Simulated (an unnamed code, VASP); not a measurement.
**Sr4HfO: VASP beside the unnamed code**

The input INCAR:

```
SYSTEM = Sr4HfO
PREC = Accurate
ENCUT = 520
EDIFF = 1E-6
ISMEAR = 0
SIGMA = 0.1
LREAL = .False.
LASPH = .True.
NELM = 60
ALGO = Normal
ISIF = 2
LWAVE = .False.
LCHARG = .False.
GGA = PE
NBANDS = 37
```

The input KPOINTS:

```
regular mesh
0
Gamma
  4 4 4
  0 0 0
```

The input POSCAR:

```
Sr4HfO
1.0
    4.4531106900      0.0000000000      0.0000000000
    0.0000000000      4.4531106900      0.0000000000
    0.0000000000      0.0000000000      7.2937446000
Sr Hf O
4 1 1
Direct
    0.5000000000      0.5000000000      0.7959481500
    0.5000000000      0.5000000000      0.2040518500
    0.5000000000      0.0000000000      0.5000000000
    0.0000000000      0.5000000000      0.5000000000
    0.0000000000      0.0000000000      0.0000000000
    0.5000000000      0.5000000000      0.5000000000
```

Input for the unnamed code:

```yaml
crystal:
  lattice:
    - [4.45311069, 0.0, 0.0]
    - [0.0, 4.45311069, 0.0]
    - [0.0, 0.0, 7.2937446]
  atoms:
    - { symbol: Sr, position: [0.5, 0.5, 0.79594815] }
    - { symbol: Sr, position: [0.5, 0.5, 0.20405185] }
    - { symbol: Sr, position: [0.5, 0.0, 0.5] }
    - { symbol: Sr, position: [0.0, 0.5, 0.5] }
    - { symbol: Hf, position: [0.0, 0.0, 0.0] }
    - { symbol: O, position: [0.5, 0.5, 0.5] }
basis:
  ecutwfc: 420
kpoints:
  mp_grid: { grid: [4, 4, 4] }
hamiltonian:
  xc: pbe
scf:
  occupations: { method: gaussian, width: 0.1 }
  lower_state_search: "off"
output:
  forces: true
  stress: true
  eigenvalues: true
```

Change from the starting cell: species swapped into the RbFeF4 type (P4/mmm, No. 123).

Alike in both runs: task single point; functional PBE; k mesh 4 × 4 × 4; occupations gaussian, width 0.1 eV; no spin polarisation.

```csv
,VASP,unnamed code
version,VASP 6.6.1,unnamed code
potentials or method,"VASP PAW PBE potentials, release 64 (Sr_sv, Hf_pv, O)","scalar-relativistic, plane waves, PAW"
plane-wave cutoff (eV),520,420
valence electrons in the cell,56,72
```

VASP gave:

| Quantity | Value |
| --- | --- |
| gap on the k mesh at the Fermi level (eV) | none |
| pressure (GPa) | 23.5 |
| traceless stress, the component that is largest in VASP (GPa) | 2.61 |
| rms of the force components (eV/Å) | 1.346 |

Problem. What did the unnamed code give for the same quantities?

Solution. gap on the k mesh at the Fermi level (eV): none; pressure (GPa): 22.7; traceless stress, the component that is largest in VASP (GPa): 2.54; rms of the force components (eV/Å): 1.288.

Atom by atom the forces differ by 0.058 eV/Å (rms over components). A gap of «none» marks a metal or a gap that the smearing closes. VASP's potentials hold 56 valence electrons a cell and the unnamed code's 72, so a difference there can come from the potentials and not from the codes.

Neither program's run includes spin-orbit coupling.

How long it took:

|  | VASP | unnamed code |
| --- | --- | --- |
| wall time | not given | 7.3 s |
| run on | 1 core | 1 thread |
| processor | AMD EPYC 7R43 (Zen 3) | Intel Xeon at 2.7 GHz |
| launch command | `mpirun -np 1 vasp_std > vasp.out` | `dft run input.yaml --threads 1 --pin off --max-ram 2560MiB --backend cpu --events-out ev --progress --plain --runs-dir out` |

Each run was timed once on a host shared with other jobs, which can slow it. A time includes anything else that the run computed. The unnamed code was a development build.
